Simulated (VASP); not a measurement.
# HoO3 (P-6m2) in VASP: notebook

The runs below take HoO3 through single point, with PBE.

Everything below comes from runs of VASP 6.6.1. Logs are shortened: lines on timing, memory, paths and dates and some standing lists are left out, and cuts for length are marked.

### 1 The cell of the first run

Symmetry: P-6m2, No. 187, hexagonal system. The conventional cell has a = 2.724 Å, b = 2.724 Å, c = 8.206 Å, α = 90.00°, β = 90.00°, γ = 120.00°. Within 3.3 Å of Ho (site symmetry -6m2) lie 6 O at 2.47 Å and 6 Ho at 2.72 Å. O (site symmetry -6m2) has 12 O at 2.70 to 2.72 Å within 3.6 Å. Within 3.3 Å of O (site symmetry 3m) lie 3 Ho at 2.47 Å and 9 O at 2.70 to 2.72 Å.

The cell was built from a structure type or drawn by symmetry, and may not be a known phase.

### 2 Single point, PBE

Contents of INCAR:

```
SYSTEM = HoO3
PREC = Accurate
ENCUT = 600
EDIFF = 1E-6
ISMEAR = 0
SIGMA = 0.1
LREAL = .FALSE.
LASPH = .TRUE.
NELM = 200
ALGO = Normal
ISIF = 2
LWAVE = .FALSE.
LCHARG = .FALSE.
GGA = PE
NBANDS = 22
GGA_COMPAT = .FALSE.
LMAXMIX = 6
```

Contents of KPOINTS:

```
Automatic mesh
0
G
  6 6 2
  0 0 0
```

Contents of POSCAR:

```
HoO3
1.0
    2.7235093900      0.0000000000      0.0000000000
   -1.3617546900      2.3586283200      0.0000000000
    0.0000000000      0.0000000000      8.2060500900
Ho O
1 3
Direct
    0.0000000000      0.0000000000      0.5000000000
    0.0000000000      0.0000000000      0.0000000000
    0.6666666700      0.3333333300      0.7329089000
    0.6666666700      0.3333333300      0.2670911000
```

Potentials or basis: VASP PAW PBE potentials, release 64 (Ho_3, O), 4f in core.

Run with:

```console
$ cat potpaw_PBE.64/Ho_3/POTCAR potpaw_PBE.64/O/POTCAR > POTCAR
$ mpirun -np 1 vasp_std > vasp.out
```

OUTCAR:

```text
SYSTEM = HoO3
   PREC = Accurate
   ENCUT = 600
   EDIFF = 1E-6
   ISMEAR = 0
   LREAL = .FALSE.
   LASPH = .TRUE.
   NELM = 200
   ISIF = 2
   GGA = PE

 ion  position               nearest neighbor table
   1  0.000  0.000  0.500-   3 2.47   4 2.47   3 2.47   4 2.47   3 2.47   4 2.47
   2  0.000  0.000  0.000-
   3  0.667  0.333  0.733-   1 2.47   1 2.47   1 2.47
   4  0.667  0.333  0.267-   1 2.47   1 2.47   1 2.47

  LATTYP: Found a hexagonal cell.
 ALAT       =     2.7235093900
 C/A-ratio  =     3.0130427015

  Lattice vectors:

 A1 = (   2.7235093900,   0.0000000000,   0.0000000000)
 A2 = (  -1.3617546900,   2.3586283200,   0.0000000000)
 A3 = (   0.0000000000,   0.0000000000,   8.2060500900)

Analysis of symmetry for initial positions (statically):
=====================================================================
 Subroutine PRICEL returns:
 Original cell was already a primitive cell.

 Routine SETGRP: Setting up the symmetry group for a
 hexagonal supercell.

 Subroutine GETGRP returns: Found 12 space group operations
 (whereof 12 operations were pure point group operations)
 out of a pool of 24 trial point group operations.

The static configuration has the point symmetry D_3h.

Analysis of symmetry for dynamics (positions and initial velocities):
=====================================================================
 Subroutine PRICEL returns:
 Original cell was already a primitive cell.

 Routine SETGRP: Setting up the symmetry group for a
 hexagonal supercell.

 Subroutine GETGRP returns: Found 12 space group operations
 (whereof 12 operations were pure point group operations)
 out of a pool of 24 trial point group operations.

The dynamic configuration has the point symmetry D_3h.

 Subroutine INISYM returns: Found 12 space group operations
 (whereof 12 operations are pure point group operations),
 and found     1 'primitive' translations

----------------------------------------------------------------------------------------

                                     Primitive cell

  volume of cell :      52.7136

  direct lattice vectors                    reciprocal lattice vectors
     2.723509390  0.000000000  0.000000000     0.367173326  0.211987618  0.000000000
    -1.361754690  2.358628320  0.000000000     0.000000000  0.423975237  0.000000000
     0.000000000  0.000000000  8.206050090     0.000000000  0.000000000  0.121861308

  length of vectors
     2.723509390  2.723509388  8.206050090     0.423975236  0.423975237  0.121861308

  position of ions in fractional coordinates (direct lattice)
     0.000000000  0.000000000  0.500000000
     0.000000000  0.000000000  0.000000000
     0.666666670  0.333333330  0.732908900
     0.666666670  0.333333330  0.267091100

  ion indices of the primitive-cell ions
   primitive index   ion index
                 1           1
                 2           2
                 3           3
                 4           4

----------------------------------------------------------------------------------------

 KPOINTS: Automatic mesh

Automatic generation of k-mesh.
 Grid dimensions read from file:
 generate k-points for:    6    6    2

 Generating k-lattice:

  Cartesian coordinates                     Fractional coordinates (reciprocal lattice)
     0.061195554  0.035331270  0.000000000     0.166666667  0.000000000  0.000000000
     0.000000000  0.070662539  0.000000000     0.000000000  0.166666667  0.000000000
     0.000000000  0.000000000  0.060930654     0.000000000  0.000000000  0.500000000

  Length of vectors
     0.070662539  0.070662539  0.060930654

  Shift w.r.t. Gamma in fractional coordinates (k-lattice)
     0.000000000  0.000000000  0.000000000

 Subroutine IBZKPT returns following result:
 ===========================================

 Found     14 irreducible k-points:

 Following reciprocal coordinates:
            Coordinates               Weight
  0.000000  0.000000  0.000000      1.000000
  0.166667 -0.000000  0.000000      6.000000
  0.333333 -0.000000  0.000000      6.000000
  0.500000 -0.000000  0.000000      3.000000
  0.166667  0.166667  0.000000      6.000000
  0.333333  0.166667  0.000000     12.000000
  0.333333  0.333333  0.000000      2.000000
  0.000000  0.000000  0.500000      1.000000
  0.166667 -0.000000  0.500000      6.000000
  0.333333 -0.000000  0.500000      6.000000
  0.500000 -0.000000  0.500000      3.000000
  0.166667  0.166667  0.500000      6.000000
  0.333333  0.166667  0.500000     12.000000
  0.333333  0.333333  0.500000      2.000000
   k-points           NKPTS =     14   k-points in BZ     NKDIM =     14   number of bands    NBANDS=     22
   number of dos      NEDOS =    301   number of ions     NIONS =      4
   total plane-waves  NPLWV =  40320
   dimension x,y,z NGX =    24 NGY =   24 NGZ =   70
   dimension x,y,z NGXF=    48 NGYF=   48 NGZF=  140
   ions per type =               1   3
   NGX,Y,Z   is equivalent  to a cutoff of  14.65, 14.65, 14.18 a.u.
   NGXF,Y,Z  is equivalent  to a cutoff of  29.30, 29.30, 28.36 a.u.
 SYSTEM =  HoO3
   PREC   = accura    normal or accurate (medium, high low for compatibility)
   ISTART =      0    job   : 0-new  1-cont  2-samecut
   ICHARG =      2    charge: 1-file 2-atom 10-const
   ISPIN  =      1    spin polarized calculation?
   LNONCOLLINEAR =      F non collinear calculations
   LSORBIT =      F    spin-orbit coupling
   LASPH  =      T    aspherical Exc in radial PAW
   ENCUT  =  600.0 eV  44.10 Ry    6.64 a.u.   5.44  5.44 16.39*2*pi/ulx,y,z
   NELM   =    200;   NELMIN=  2; NELMDL= -5     # of ELM steps
   EDIFF  = 0.1E-05   stopping-criterion for ELM
   LREAL  =      F    real-space projection
[... 7 lines left out ...]
   TEBEG  =    0.0;   TEEND  =   0.0 temperature during run
   PSTRESS=    0.0 pullay stress
   NELECT =      27.0000    total number of electrons
   NUPDOWN=      -1.0000    fix difference up-down
   EMIN   =  10.00;   EMAX   =-10.00  energy-range for DOS
   EFERMI =   0.00;   METHOD = LEGACY
   ISMEAR =     0;   SIGMA  =   0.10  broadening in eV -4-tet -1-fermi 0-gaus
   EFERMI_NEDOS =   21; number of points for ismear=-14 and -15
   IALGO  =     38    algorithm
   IMIX   =      4    mixing-type and parameters
     AMIX     =   0.40;   BMIX     =  1.00
     AMIX_MAG =   1.60;   BMIX_MAG =  1.00
  volume/ion in A,a.u.               =      13.18        88.93
  Fermi-wavevector in a.u.,A,eV,Ry     =   1.309851  2.475260 23.343648  1.715710
  Thomas-Fermi vector in A             =   2.440422
   LORBIT       =      0    0 simple, 1 ext, 2 COOP (PROOUT), +10 PAW based schemes
   GGA     = PE    functional components
   LHFCALC =     F    Hartree Fock is set to
   AEXX    =    0.0000 exact exchange contribution
   IVDW    =     0    specifies the selected vdW correction
   LEPSILON=     F    determine dielectric tensor
   LRPA    =     F    only Hartree local field effects (RPA)
 non-spin polarized calculation
 Gauss-broadening in eV      SIGMA  =   0.10
  energy-cutoff  :      600.00
  volume of cell :       52.71
 maximum number of plane-waves:      1820
 NGX is ok and might be reduce to    24
   NGX = 11   NGY = 11   NGZ = 33

 number of electron      26.9999994 magnetization

 Free energy of the ion-electron system (eV)
  ---------------------------------------------------
  ext. energy  EPLUGINS =         0.00000000
  ---------------------------------------------------
  free energy    TOTEN  =       -15.23632742 eV

  energy without entropy =      -15.19175392  energy(sigma->0) =      -15.21404067

 E-fermi :   0.3980     XC(G=0): -10.6077

 val. band max:        0.3961212520   @ k =   0.3333  -0.0000   0.5000
 cond. band min:       0.4057092703   @ k =   0.3333   0.1667   0.0000
 fundamental gap:      0.0095880183
 Fermi energy:         0.3979594598

 k-point     1 :       0.0000    0.0000    0.0000
  band No.  band energies     occupation
      1     -23.1583      2.00000
      2     -21.2805      2.00000
      3     -21.2805      2.00000
      4     -16.7423      2.00000
      5     -15.7405      2.00000
      6     -15.6255      2.00000
[... 14 lines left out ...]
     21       9.8174      0.00000
     22      11.8606      0.00000

 k-point     2 :       0.1667   -0.0000    0.0000
  band No.  band energies     occupation
      1     -22.9061      2.00000
      2     -22.5233      2.00000
      3     -21.5349      2.00000
      4     -16.4139      2.00000
      5     -15.6661      2.00000
      6     -15.4316      2.00000
[... 14 lines left out ...]
     21       9.4377      0.00000
     22      14.0522      0.00000

 k-point     3 :       0.3333   -0.0000    0.0000
  band No.  band energies     occupation
      1     -24.5489      2.00000
      2     -22.3537      2.00000
      3     -22.0083      2.00000
      4     -15.7592      2.00000
      5     -15.5460      2.00000
      6     -15.0648      2.00000
[... 14 lines left out ...]
     21       9.8201      0.00000
     22      15.6199      0.00000

 k-point     4 :       0.5000   -0.0000    0.0000
  band No.  band energies     occupation
      1     -25.4249      2.00000
      2     -22.2297      2.00000
      3     -22.0473      2.00000
      4     -15.5079      2.00000
      5     -15.3765      2.00000
      6     -14.9081      2.00000
[... 14 lines left out ...]
     21      13.1160      0.00000
     22      16.0373      0.00000

 k-point     5 :       0.1667    0.1667    0.0000
  band No.  band energies     occupation
      1     -23.8807      2.00000
      2     -22.5000      2.00000
      3     -22.1707      2.00000
      4     -15.9241      2.00000
      5     -15.5678      2.00000
      6     -15.1505      2.00000
[... 14 lines left out ...]
     21      10.0967      0.00000
     22      15.3738      0.00000

 k-point     6 :       0.3333    0.1667    0.0000
  band No.  band energies     occupation
      1     -24.9689      2.00000
      2     -22.9064      2.00000
      3     -22.0537      2.00000
      4     -15.4899      2.00000
      5     -15.3652      2.00000
      6     -14.8991      2.00000
[... 14 lines left out ...]
     21      15.3414      0.00000
     22      16.7638      0.00000

 k-point     7 :       0.3333    0.3333    0.0000
  band No.  band energies     occupation
      1     -24.3507      2.00000
      2     -24.2668      2.00000
      3     -21.9002      2.00000
      4     -15.4527      2.00000
      5     -15.1320      2.00000
      6     -14.8374      2.00000
[... 14 lines left out ...]
     21      15.0520      0.00000
     22      17.3968      0.00000

 k-point     8 :       0.0000    0.0000    0.5000
  band No.  band energies     occupation
      1     -23.1586      2.00000
      2     -21.2805      2.00000
      3     -21.2805      2.00000
      4     -16.5661      2.00000
      5     -16.2177      2.00000
      6     -15.3169      2.00000
[... 14 lines left out ...]
     21       9.8171      0.00000
     22      11.3594      0.00000

 k-point     9 :       0.1667   -0.0000    0.5000
  band No.  band energies     occupation
      1     -22.9063      2.00000
      2     -22.5233      2.00000
      3     -21.5349      2.00000
      4     -16.2404      2.00000
      5     -16.0321      2.00000
      6     -15.2354      2.00000
[... 14 lines left out ...]
     21       9.4379      0.00000
     22      13.4555      0.00000

 k-point    10 :       0.3333   -0.0000    0.5000
  band No.  band energies     occupation
      1     -24.5489      2.00000
      2     -22.3538      2.00000
      3     -22.0083      2.00000
      4     -15.6775      2.00000
      5     -15.6414      2.00000
      6     -15.0519      2.00000
[... 14 lines left out ...]
     21       9.8018      0.00000
     22      15.4213      0.00000

 k-point    11 :       0.5000   -0.0000    0.5000
  band No.  band energies     occupation
      1     -25.4249      2.00000
      2     -22.2297      2.00000
      3     -22.0473      2.00000
      4     -15.5375      2.00000
      5     -15.3308      2.00000
      6     -14.9247      2.00000
[... 14 lines left out ...]
     21      13.1159      0.00000
     22      15.9852      0.00000

 k-point    12 :       0.1667    0.1667    0.5000
  band No.  band energies     occupation
      1     -23.8807      2.00000
      2     -22.5001      2.00000
      3     -22.1707      2.00000
      4     -15.7818      2.00000
      5     -15.7598      2.00000
      6     -15.1012      2.00000
[... 14 lines left out ...]
     21      10.1035      0.00000
     22      15.1653      0.00000

 k-point    13 :       0.3333    0.1667    0.5000
  band No.  band energies     occupation
      1     -24.9689      2.00000
      2     -22.9064      2.00000
      3     -22.0538      2.00000
      4     -15.5272      2.00000
      5     -15.3074      2.00000
      6     -14.9199      2.00000
[... 14 lines left out ...]
     21      15.3613      0.00000
     22      16.7856      0.00000

 k-point    14 :       0.3333    0.3333    0.5000
  band No.  band energies     occupation
      1     -24.3507      2.00000
      2     -24.2668      2.00000
      3     -21.9002      2.00000
      4     -15.4563      2.00000
      5     -15.1281      2.00000
      6     -14.8372      2.00000
[... 14 lines left out ...]
     21      15.0770      0.00000
     22      17.4679      0.00000

------------------------ aborting loop because EDIFF is reached ----------------------------------------

  FORCE on cell =-STRESS in cart. coord.  units (eV):
  Direction    XX          YY          ZZ          XY          YZ          ZX
  --------------------------------------------------------------------------------------
  -------------------------------------------------------------------------------------
  Total        8.6307627      8.6307627    -15.3615730      0.0000000      0.0000000     -0.0000000
  in kB      262.3235051    262.3235053   -466.8998367      0.0000006      0.0000000     -0.0000000
  external PRESSURE =      19.2490579 kB  Pullay stress =       0.0000000 kB

 VOLUME and BASIS-vectors are now :
 -----------------------------------------------------------------------------
  energy-cutoff  :      600.00
  volume of cell :       52.71
      direct lattice vectors                 reciprocal lattice vectors
     2.723509390  0.000000000  0.000000000     0.367173326  0.211987618  0.000000000
    -1.361754690  2.358628320  0.000000000     0.000000000  0.423975237  0.000000000
     0.000000000  0.000000000  8.206050090     0.000000000  0.000000000  0.121861308

 POSITION                                       TOTAL-FORCE (eV/Angst)
 -----------------------------------------------------------------------------------
      0.00000      0.00000      4.10303         0.000000     -0.000000      0.000000
      0.00000      0.00000      0.00000         0.000000     -0.000000      0.000000
      1.36175      0.78621      6.01429        -0.000000      0.000000     -3.513167
      1.36175      0.78621      2.19176        -0.000000     -0.000000      3.513167
 -----------------------------------------------------------------------------------
    total drift:                               -0.000033      0.000019      0.000000

  FREE ENERGIE OF THE ION-ELECTRON SYSTEM (eV)
  ---------------------------------------------------
  free  energy   TOTEN  =       -15.2363274203 eV

  energy  without entropy=      -15.1917539228  energy(sigma->0) =      -15.21404067
```

It took 33 s on 1 thread of Intel Xeon 6975P-C (Granite Rapids), shared host; peak memory 0.2 GiB.

What came out:

| Item | Value |
| --- | --- |
| Free energy | -15.2363 eV |
| Pressure | 1.9 GPa |
| Largest force | 3.513 eV/Å |
| Band gap on the k mesh | zero (an odd number of electrons rules out a gap without spin polarisation) |

Forces in eV/Å, atoms in the order of the input:
```
Ho   0.000  0.000  0.000
O    0.000  0.000  0.000
O    0.000  0.000 -3.513
O    0.000  0.000  3.513
```

Caveat: the k points lie up to 0.44 Å⁻¹ apart, too coarse for converged energies and pressures of a metal; spin-orbit coupling is left out, which moves the levels of the heavy elements; the 4f electrons are frozen in the core, so they carry no moment and show no levels; an odd number of electrons without spin polarisation forces a metal; a magnetic or distorted state may lie lower; the run has no spin polarisation.

[end of part 1 of 2]
